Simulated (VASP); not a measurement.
Input of a VASP 6.6.1 run:

The input POSCAR:

```
H
1.0
    8.0000000000      0.0000000000      0.0000000000
    0.0000000000      8.0000000000      0.0000000000
    0.0000000000      0.0000000000      8.0000000000
H
2
Direct
    0.5000000000      0.5000000000      0.4375000000
    0.5000000000      0.5000000000      0.5625000000
```

Contents of INCAR.step1:

```
ALGO = Normal
EDIFF = 1E-5
ENCUT = 440
GGA = PE
GGA_COMPAT = False
ISMEAR = 0
LASPH = True
LCHARG = False
LREAL = False
LWAVE = True
NBANDS = 8
NELM = 120
NELMDL = -8
PREC = Accurate
SIGMA = 0.01
```

File INCAR.step2:

```
ALGO = Normal
EDIFF = 1E-6
ENCUT = 440
GGA_COMPAT = False
ISIF = 2
ISMEAR = 0
ISTART = 1
LASPH = True
LCHARG = False
LMIXTAU = True
LREAL = False
LWAVE = False
METAGGA = R2SCAN
NBANDS = 8
NELM = 120
PREC = Accurate
SIGMA = 0.01
```

Contents of KPOINTS:

```
k-points
0
Gamma
  1 1 1
```

Potentials or basis: VASP PAW PBE potentials, release 64 (H).

The run is started by

```console
$ cat potpaw_PBE.64/H/POTCAR > POTCAR
$ cp INCAR.step1 INCAR
$ mpirun -np 1 vasp_gam > vasp.out
$ cp INCAR.step2 INCAR
$ mpirun -np 1 vasp_gam > vasp.out
```

**Question.** Estimate the gap between the frontier levels.

**Answer.** 9.52 eV.

**Question.** Estimate the largest force.

**Answer.** 4.484 eV/Å.

Forces in eV/Å, atoms in the order of the input:
```
H    0.000  0.000  4.484
H    0.000  0.000 -4.484
```

Caveat: the PAW data sets were made with another functional, which shifts forces and pressure a little.

Run time: the r2SCAN single point behind this (2 atoms in its input) took 2.4 min of wall time on one MPI rank of AMD EPYC 7R43 (Zen 3). The host was shared with other jobs, which can slow a run.
